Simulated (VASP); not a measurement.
# RuW2 (Immm) in VASP: single point with PBE

Aim: the single point of RuW2 with PBE.

Everything below comes from runs of VASP 6.6.1. Logs are shortened: lines on timing, memory, paths and dates and some standing lists are left out, and cuts for length are marked.

## Step 1: The cell of the first run

The structure is orthorhombic, space group Immm (No. 71). The conventional cell has a = 2.795 Å, b = 3.852 Å, c = 8.640 Å, α = 90.00°, β = 90.00°, γ = 90.00°. Ru (site symmetry mmm) has 10 W at 2.76 to 2.92 Å and 2 Ru at 2.80 Å within 3.6 Å. Within 3.6 Å of W (site symmetry mm2) lie 5 Ru at 2.76 to 2.92 Å and 7 W at 2.80 to 2.82 Å.

## Step 2: Single point, PBE

INCAR

```
  ALGO = Normal
  EDIFF = 1E-6
  ENCUT = 500
  GGA = PE
  GGA_COMPAT = F
  ISIF = 2
  ISMEAR = 0
  LASPH = T
  LCHARG = F
  LREAL = F
  LWAVE = F
  NBANDS = 28
  NELM = 120
  PREC = Accurate
  SIGMA = 0.2
```

KPOINTS

```
k-points
0
Gamma
  8 8 8
```

POSCAR

```
RuW2
1.0
   -1.3977283174      1.9258709018      4.3201681497
    1.3977283174     -1.9258709018      4.3201681497
    1.3977283174      1.9258709018     -4.3201681497
Ru W
1 2
Direct
    0.0000000000      0.0000000000      0.0000000000
    0.3375635081      0.3375635081      0.0000000000
    0.6624364919      0.6624364919      0.0000000000
```

Potentials or basis: VASP PAW PBE potentials, release 64 (Ru_pv, W_sv).

Command:

```bash
cat potpaw_PBE.64/Ru_pv/POTCAR potpaw_PBE.64/W_sv/POTCAR > POTCAR
mpirun -np 1 vasp_std > vasp.out
```

OUTCAR:

```text
EDIFF = 1E-6
   ENCUT = 500
   GGA = PE
   ISIF = 2
   ISMEAR = 0
   LASPH = T
   LREAL = F
   NELM = 120
   PREC = Accurate

 ion  position               nearest neighbor table
   1  0.000  0.000  0.000-   3 2.76   3 2.76   3 2.76   2 2.76   3 2.76   2 2.76   2 2.76   2 2.76
                             2 2.92   3 2.92
   2  0.338  0.338  0.000-   1 2.76   1 2.76   1 2.76   1 2.76   3 2.81   3 2.82   3 2.82   3 2.82
                             3 2.82   1 2.92
   3  0.662  0.662  0.000-   1 2.76   1 2.76   1 2.76   1 2.76   2 2.81   2 2.82   2 2.82   2 2.82
                             2 2.82   1 2.92

  LATTYP: Found a body centered orthorhombic cell.
 ALAT       =     2.7954566348
 B/A-ratio  =     1.3778578268
 C/A-ratio  =     3.0908496994

  Lattice vectors:

 A1 = (  -1.3977283174,   1.9258709018,   4.3201681497)
 A2 = (   1.3977283174,  -1.9258709018,   4.3201681497)
 A3 = (   1.3977283174,   1.9258709018,  -4.3201681497)

Analysis of symmetry for initial positions (statically):
=====================================================================
 Subroutine PRICEL returns:
 Original cell was already a primitive cell.

 Routine SETGRP: Setting up the symmetry group for a
 body centered orthorhombic supercell.

 Subroutine GETGRP returns: Found  8 space group operations
 (whereof  8 operations were pure point group operations)
 out of a pool of  8 trial point group operations.

The static configuration has the point symmetry D_2h.

Analysis of symmetry for dynamics (positions and initial velocities):
=====================================================================
 Subroutine PRICEL returns:
 Original cell was already a primitive cell.

 Routine SETGRP: Setting up the symmetry group for a
 body centered orthorhombic supercell.

 Subroutine GETGRP returns: Found  8 space group operations
 (whereof  8 operations were pure point group operations)
 out of a pool of  8 trial point group operations.

The dynamic configuration has the point symmetry D_2h.

 Subroutine INISYM returns: Found  8 space group operations
 (whereof  8 operations are pure point group operations),
 and found     1 'primitive' translations

----------------------------------------------------------------------------------------

                                     Primitive cell

  volume of cell :      46.5169

  direct lattice vectors                    reciprocal lattice vectors
    -1.397728317  1.925870902  4.320168150     0.000000000  0.259622802  0.115736236
     1.397728317 -1.925870902  4.320168150     0.357723310  0.000000000  0.115736236
     1.397728317  1.925870902 -4.320168150     0.357723310  0.259622802  0.000000000

  length of vectors
     4.932187752  4.932187752  4.932187752     0.284251430  0.375979844  0.442006749

  position of ions in fractional coordinates (direct lattice)
     0.000000000  0.000000000  0.000000000
     0.337563508  0.337563508  0.000000000
     0.662436492  0.662436492  0.000000000

  ion indices of the primitive-cell ions
   primitive index   ion index
                 1           1
                 2           2
                 3           3

----------------------------------------------------------------------------------------

 KPOINTS: k-points

Automatic generation of k-mesh.
 Grid dimensions read from file:
 generate k-points for:    8    8    8

 Generating k-lattice:

  Cartesian coordinates                     Fractional coordinates (reciprocal lattice)
     0.000000000  0.032452850  0.014467029     0.125000000 -0.000000000  0.000000000
     0.044715414  0.000000000  0.014467029     0.000000000  0.125000000  0.000000000
     0.044715414  0.032452850  0.000000000     0.000000000 -0.000000000  0.125000000

  Length of vectors
     0.035531429  0.046997480  0.055250844

  Shift w.r.t. Gamma in fractional coordinates (k-lattice)
     0.000000000  0.000000000  0.000000000

 Subroutine IBZKPT returns following result:
 ===========================================

 Found     95 irreducible k-points:

 Following reciprocal coordinates:
            Coordinates               Weight
  0.000000  0.000000  0.000000      1.000000
  0.125000  0.000000  0.000000      4.000000
  0.250000  0.000000  0.000000      4.000000
  0.375000  0.000000  0.000000      4.000000
  0.500000  0.000000  0.000000      2.000000
  0.000000  0.125000  0.000000      4.000000
[... 16 lines left out ...]
  0.125000  0.375000  0.000000      8.000000
  0.250000  0.375000  0.000000      8.000000
 [... further k-points ...]
   k-points           NKPTS =     95   k-points in BZ     NKDIM =     95   number of bands    NBANDS=     28
   number of dos      NEDOS =    301   number of ions     NIONS =      3
   total plane-waves  NPLWV =  46656
   dimension x,y,z NGX =    36 NGY =   36 NGZ =   36
   dimension x,y,z NGXF=    72 NGYF=   72 NGZF=   72
   ions per type =               1   2
   NGX,Y,Z   is equivalent  to a cutoff of  12.13, 12.13, 12.13 a.u.
   NGXF,Y,Z  is equivalent  to a cutoff of  24.27, 24.27, 24.27 a.u.
 SYSTEM =  unknown system
   PREC   = accura    normal or accurate (medium, high low for compatibility)
   ISTART =      0    job   : 0-new  1-cont  2-samecut
   ICHARG =      2    charge: 1-file 2-atom 10-const
   ISPIN  =      1    spin polarized calculation?
   LNONCOLLINEAR =      F non collinear calculations
   LSORBIT =      F    spin-orbit coupling
   LASPH  =      T    aspherical Exc in radial PAW
   ENCUT  =  500.0 eV  36.75 Ry    6.06 a.u.   8.99  8.99  8.99*2*pi/ulx,y,z
   NELM   =    120;   NELMIN=  2; NELMDL= -5     # of ELM steps
   EDIFF  = 0.1E-05   stopping-criterion for ELM
   LREAL  =      F    real-space projection
   EDIFFG = 0.1E-04   stopping-criterion for IOM
   NSW    =      0    number of steps for IOM
   IBRION =     -1    ionic relax: 0-MD 1-quasi-New 2-CG
   NFREE  =      0    steps in history (QN), initial steepest desc. (CG)
   ISIF   =      2    stress and relaxation
   ISYM   =      2    0-nonsym 1-usesym 2-fastsym
   POTIM  = 0.5000    time-step for ionic-motion
   TEBEG  =    0.0;   TEEND  =   0.0 temperature during run
   PSTRESS=    0.0 pullay stress
   NELECT =      42.0000    total number of electrons
   NUPDOWN=      -1.0000    fix difference up-down
   EMIN   =  10.00;   EMAX   =-10.00  energy-range for DOS
   EFERMI =   0.00;   METHOD = LEGACY
   ISMEAR =     0;   SIGMA  =   0.20  broadening in eV -4-tet -1-fermi 0-gaus
   EFERMI_NEDOS =   21; number of points for ismear=-14 and -15
   IALGO  =     38    algorithm
   IMIX   =      4    mixing-type and parameters
     AMIX     =   0.40;   BMIX     =  1.00
     AMIX_MAG =   1.60;   BMIX_MAG =  1.00
  volume/ion in A,a.u.               =      15.51       104.64
  Fermi-wavevector in a.u.,A,eV,Ry     =   1.582296  2.990106 34.064372  2.503661
  Thomas-Fermi vector in A             =   2.682241
   LORBIT       =      0    0 simple, 1 ext, 2 COOP (PROOUT), +10 PAW based schemes
   GGA     = PE    functional components
   LHFCALC =     F    Hartree Fock is set to
   AEXX    =    0.0000 exact exchange contribution
   IVDW    =     0    specifies the selected vdW correction
   LEPSILON=     F    determine dielectric tensor
   LRPA    =     F    only Hartree local field effects (RPA)
 non-spin polarized calculation
 Gauss-broadening in eV      SIGMA  =   0.20
  energy-cutoff  :      500.00
  volume of cell :       46.52
 maximum number of plane-waves:      1198
   NGX = 17   NGY = 17   NGZ = 17

 number of electron      42.0000003 magnetization

 Free energy of the ion-electron system (eV)
  ---------------------------------------------------
  ext. energy  EPLUGINS =         0.00000000
  ---------------------------------------------------
  free energy    TOTEN  =       -34.53514823 eV

  energy without entropy =      -34.48267140  energy(sigma->0) =      -34.50890981

 E-fermi :  11.1983     XC(G=0): -13.6180

 val. band max:       11.1906039232   @ k =   0.2500   0.2500   0.0000
 cond. band min:      11.2006610978   @ k =  -0.3750   0.1250   0.0000
 fundamental gap:      0.0100571746
 Fermi energy:        11.1983086814

 k-point     1 :       0.0000    0.0000    0.0000
  band No.  band energies     occupation
      1     -62.6997      2.00000
      2     -62.5964      2.00000
      3     -31.5021      2.00000
      4     -31.4347      2.00000
      5     -31.2166      2.00000
      6     -27.2056      2.00000
[... 20 lines left out ...]
     27      15.0400      0.00000
     28      16.9150      0.00000

 k-point     2 :       0.1250    0.0000    0.0000
  band No.  band energies     occupation
      1     -62.6959      2.00000
      2     -62.6001      2.00000
      3     -31.5036      2.00000
      4     -31.4362      2.00000
      5     -31.2161      2.00000
      6     -27.2017      2.00000
[... 20 lines left out ...]
     27      15.3954      0.00000
     28      16.9838      0.00000

 k-point     3 :       0.2500    0.0000    0.0000
  band No.  band energies     occupation
      1     -62.6854      2.00000
      2     -62.6106      2.00000
      3     -31.5070      2.00000
      4     -31.4394      2.00000
      5     -31.2149      2.00000
      6     -27.2060      2.00000
[... 20 lines left out ...]
     27      15.8484      0.00000
     28      16.3800      0.00000

 k-point     4 :       0.3750    0.0000    0.0000
  band No.  band energies     occupation
      1     -62.6702      2.00000
      2     -62.6256      2.00000
      3     -31.5098      2.00000
      4     -31.4420      2.00000
      5     -31.2137      2.00000
      6     -27.2156      2.00000
[... 578 lines left out ...]
     27      15.6767      0.00000
     28      16.9445      0.00000

 k-point    23 :       0.1250    0.3750    0.0000
  band No.  band energies     occupation
      1     -62.6274      2.00000
      2     -62.5911      2.00000
      3     -31.5450      2.00000
      4     -31.4546      2.00000
      5     -31.3996      2.00000
      6     -27.2035      2.00000
[... 20 lines left out ...]
     27      15.4381      0.00000
     28      17.0653      0.00000

 k-point    24 :       0.2500    0.3750    0.0000
  band No.  band energies     occupation
      1     -62.6213      2.00000
      2     -62.5969      2.00000
      3     -31.5475      2.00000
      4     -31.4640      2.00000
      5     -31.3967      2.00000
      6     -27.2138      2.00000
[... 20 lines left out ...]
     27      15.4333      0.00000
     28      17.7640      0.00000

 [... further k-points ...]

------------------------ aborting loop because EDIFF is reached ----------------------------------------

  FORCE on cell =-STRESS in cart. coord.  units (eV):
  Direction    XX          YY          ZZ          XY          YZ          ZX
  --------------------------------------------------------------------------------------
  -------------------------------------------------------------------------------------
  Total        0.1124789      0.0768024      0.1888227      0.0000000      0.0000000      0.0000000
  in kB        3.8741011      2.6452989      6.5036059      0.0000000      0.0000000      0.0000000
  external PRESSURE =       4.3410019 kB  Pullay stress =       0.0000000 kB

 VOLUME and BASIS-vectors are now :
 -----------------------------------------------------------------------------
  energy-cutoff  :      500.00
  volume of cell :       46.52
      direct lattice vectors                 reciprocal lattice vectors
    -1.397728317  1.925870902  4.320168150     0.000000000  0.259622802  0.115736236
     1.397728317 -1.925870902  4.320168150     0.357723310  0.000000000  0.115736236
     1.397728317  1.925870902 -4.320168150     0.357723310  0.259622802  0.000000000

 POSITION                                       TOTAL-FORCE (eV/Angst)
 -----------------------------------------------------------------------------------
      0.00000      0.00000      0.00000         0.000000      0.000000     -0.000000
      0.00000      0.00000      2.91666         0.000000     -0.000000     -0.016291
      0.00000      0.00000      5.72367        -0.000000      0.000000      0.016291
 -----------------------------------------------------------------------------------
    total drift:                                0.000000     -0.000000      0.000000

  FREE ENERGIE OF THE ION-ELECTRON SYSTEM (eV)
  ---------------------------------------------------
  free  energy   TOTEN  =       -34.5351482330 eV

  energy  without entropy=      -34.4826713960  energy(sigma->0) =      -34.50890981
```

Wall time 2 min (1 thread of Intel Xeon (Emerald Rapids), shared host); peak memory 0.27 GiB.

What came out:

```
Free energy            : -34.5351 eV
Pressure               : 0.4 GPa
Largest force          : 0.016 eV/Å
Band gap on the k mesh : zero (bands 21 and 22 overlap by 2.00 eV)
```

Forces on the atoms (eV/Å):
```
Ru   0.000  0.000  0.000
W    0.000  0.000 -0.016
W    0.000  0.000  0.016
```

Levels at points of the mesh, in eV from the Fermi level:
```
           k point  band 17  band 18  band 19  band 20  band 21  band 22  band 23  band 24  band 25  band 26
(0.00, 0.00, 0.00)    -2.26    -1.59    -1.04    -0.95    -0.89    -0.43     1.78     1.89     2.15     2.30
(0.50, 0.00, 0.00)    -2.04    -1.80    -1.18    -1.07    -0.66     0.52     0.74     1.09     2.25     2.52
(0.00, 0.50, 0.00)    -3.05    -2.53    -2.00     0.35     1.21     1.68     2.81     2.95     3.09     3.68
(0.50, 0.50, 0.00)    -2.50    -1.74    -1.69    -1.53     0.33     0.83     1.54     1.66     4.03     4.11
(0.50, 0.50, 0.50)    -2.39    -1.55    -1.12    -0.81    -0.72     0.87     0.94     1.71     3.70     4.27
```

Caveat: spin-orbit coupling is left out, which moves the levels of the heavy elements.
